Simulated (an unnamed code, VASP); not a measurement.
**Hf2C5: VASP beside the unnamed code**

```
Hf C
1.0
     4.18554    0.00000    0.00000
     0.00000    4.97308    0.00000
     0.00000    0.00000    7.26067
Hf C
4 10
Direct
  0.00000 0.00000 0.69614
  0.00000 0.00000 0.30386
  0.50000 0.50000 0.68356
  0.50000 0.50000 0.31644
  0.50000 0.00000 0.50000
  0.66975 0.50000 0.00000
  0.83170 0.75101 0.00000
  0.66729 0.00000 0.00000
  0.83170 0.24899 0.00000
  0.33271 0.00000 0.00000
  0.16830 0.75101 0.00000
  0.33025 0.50000 0.00000
  0.16830 0.24899 0.00000
  0.00000 0.50000 0.50000
```

Alike in both runs: functional PBE; k mesh 8 × 6 × 4; occupations gaussian, width 0.1 eV; no spin polarisation.

The unnamed code relaxed the structure, and its values are those at the end. VASP's run is a single point on that final structure, the one shown.

|  | VASP | unnamed code |
| --- | --- | --- |
| version | VASP 6.6.1 | unnamed code |
| potentials or method | VASP PAW PBE potentials, release 64 (Hf_pv, C) | scalar-relativistic, plane waves, PAW |
| plane-wave cutoff (eV) | 520 | 420 |
| valence electrons in the cell | 80 | 144 |

|  | VASP | unnamed code | unnamed code less VASP |
| --- | --- | --- | --- |
| gap on the k mesh at the Fermi level (eV) | none | none | - |
| pressure (GPa) | -0.5 | 0.0 | +0.51 |
| rms of the force components (eV/Å) | 0.008 | 0.000 | -0.0076 |

A gap of «none» marks a metal or a gap that the smearing closes. The functional is the same, so the differences come from potentials, cutoffs and numerics. VASP's potentials hold 80 valence electrons a cell and the unnamed code's 144, so a difference there can come from the potentials and not from the codes.

Spin-orbit coupling is off throughout.

Time and hardware:

- unnamed code: 6.7 min of wall time on 1 thread of an Intel Xeon Platinum 8259CL (Skylake/Cascade Lake), started by `dft run input.yaml --threads 1 --pin off --max-ram 2560MiB --backend cpu --events-out ev --progress --plain --runs-dir out`.

Each time is that of a single run on a host shared with other jobs, which can slow it. The unnamed code's time covers its whole relaxation, of 6 steps. The unnamed code was a development build.
